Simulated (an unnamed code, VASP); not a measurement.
## S in VASP and in the unnamed code

```xyz
1
Lattice="0.0000 1.8946 1.9445 1.8946 0.0000 1.9445 1.8946 1.8946 0.0000" Properties=species:S:1:pos:R:3 pbc="T T T"
S     0.0000    0.0000    0.0000
```

Change from the starting cell: strain -0.050 along x and y, -0.025 along z, atoms carried along.

Alike in both runs: task single point; functional PBEsol; k mesh 20 × 20 × 20; occupations gaussian, width 0.15 eV; no spin polarisation.

```csv
,VASP,unnamed code
version,VASP 6.6.1,unnamed code
potentials or method,"VASP PAW PBE potentials, release 64 (S)","scalar-relativistic, plane waves, PAW"
plane-wave cutoff (eV),520,420
valence electrons in the cell,6,6
```

|  | VASP | unnamed code | unnamed code less VASP |
| --- | --- | --- | --- |
| gap on the k mesh at the Fermi level (eV) | none | none | - |
| pressure (GPa) | 7.4 | 7.3 | -0.07 |
| traceless stress, the component that is largest in VASP (GPa) | 1.68 | 1.70 | +0.015 |

VASP's potentials were made for PBE, not for PBEsol. A gap of «none» marks a metal or a gap that the smearing closes. The functional is the same, so the differences come from potentials, cutoffs and numerics.
